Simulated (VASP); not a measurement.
Write the native input for VASP 6.6.1 that does the following.

```yaml
Task: single point
Functional: PBE
Potentials_or_basis: VASP PAW PBE potentials, release 64 (Eu)
Cutoff: 520 eV
k_mesh: 14 × 14 × 14
Occupations: fermi-dirac, width 0.05 eV
Spin: collinear spin, ferromagnetic start
Starting_moments: "[7.0] μB"
Dipole_correction: no
Further_INCAR_settings: ALGO = Normal; EDIFF = 1e-06; NBANDS = 18
```

The structure of Eu lies in POSCAR:

```
Eu
1.0
   -2.2209049823      2.2209049823      2.2209049823
    2.2209049823     -2.2209049823      2.2209049823
    2.2209049823      2.2209049823     -2.2209049823
Eu
1
Direct
    0.0000000000      0.0000000000      0.0000000000
```

This cell differs from its parent crystal: volume scaled by 1.04.

One way to write it, as run:

INCAR

```
ALGO = Normal ; EDIFF = 1E-6
ENCUT = 520 ; GGA = PE
ISIF = 2 ; ISMEAR = -1
ISPIN = 2 ; LASPH = T
LCHARG = T ; LELF = T
LMAXMIX = 6 ; LORBIT = 11
LREAL = F ; LVHAR = T
LWAVE = F ; MAGMOM = 7
NBANDS = 18 ; NELM = 150
PREC = Accurate ; SIGMA = 0.05
```

KPOINTS

```
k-points
0
Gamma
  14 14 14
```

Potentials or basis: VASP PAW PBE potentials, release 64 (Eu).

The run is started by

```console
$ cat potpaw_PBE.64/Eu/POTCAR > POTCAR
$ mpirun -np 1 vasp_std > vasp.out
```

Results of the run:

The pressure is -0.8 GPa and the net moment is 7.28 μB per cell. The site moments are Eu +6.67 μB. The valence electrons inside the program's atomic spheres are Eu 14.73.

Wall time 4.9 min on 1 thread of Oxide Virtual Turin-like Processor, on a shared host, peak memory 0.26 GiB.
